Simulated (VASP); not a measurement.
A run of VASP 6.6.1 is set up as follows.

Contents of POSCAR:

```
ZrO2
1.0
    5.2600000000      0.0000000000      0.0000000000
    0.0000000000      5.0680000000      0.0000000000
    0.0000000000      0.0000000000      5.0770000000
Zr O
4 8
Direct
    0.9689844297      0.7329411208      0.7535329873
    0.0310155703      0.2670588792      0.2535329873
    0.4689844297      0.2670588792      0.7535329873
    0.5310155703      0.7329411208      0.2535329873
    0.6314817760      0.9287037618      0.8894076373
    0.3685182240      0.0712962382      0.3894076373
    0.1314817760      0.0712962382      0.8894076373
    0.8685182240      0.9287037618      0.3894076373
    0.7671679258      0.4609641840      0.0010593755
    0.2328320742      0.5390358160      0.5010593755
    0.2671679258      0.5390358160      0.0010593755
    0.7328320742      0.4609641840      0.5010593755
```

Contents of INCAR.step1:

```
PREC = Accurate
ENCUT = 520
ISMEAR = -1
SIGMA = 0.02
LREAL = F
LASPH = T
NELM = 100
NBANDS = 60
GGA = PE
ALGO = Normal
EDIFF = 1E-4
LWAVE = T
LCHARG = F
```

File INCAR.step2:

```
PREC = Accurate
ENCUT = 520
EDIFF = 1E-8
ISMEAR = -1
SIGMA = 0.02
LREAL = F
LASPH = T
NELM = 100
ALGO = Normal
ISIF = 2
LWAVE = F
LCHARG = F
METAGGA = R2SCAN
LMIXTAU = T
LEFG = T
NBANDS = 60
ISTART = 1
```

KPOINTS

```
regular mesh
0
Gamma
  4 5 5
```

Potentials or basis: VASP PAW PBE potentials, release 64 (Zr_sv, O).

Command:

```console
$ cat potpaw_PBE.64/Zr_sv/POTCAR potpaw_PBE.64/O/POTCAR > POTCAR
$ cp INCAR.step1 INCAR
$ mpirun -np 1 vasp_std > vasp.out
$ cp INCAR.step2 INCAR
$ mpirun -np 1 vasp_std > vasp.out
```

Q: Estimate the largest force.

A: 0.047 eV/Å.

Q: Estimate the band gap on the k mesh.

A: 4.41 eV, indirect (least direct gap 4.58 eV).

Q: Predict the pressure.

A: 2.3 GPa.

Stress tensor (GPa, compression positive):
```
2.64 0.00 0.00
0.00 1.84 0.00
0.00 0.00 2.37
```

Caveat: without QUAD_EFG the Cq values of the log hold for a quadrupole moment of 1 mb, not for the nuclei; the PAW data sets were made with another functional, which shifts forces and pressure a little. A k mesh can miss the band edges.

The VASP run behind this (12 atoms in its input) took 7.8 min of wall time on one MPI rank of Intel Xeon Platinum 8488C (Sapphire Rapids). The host was shared with other jobs.
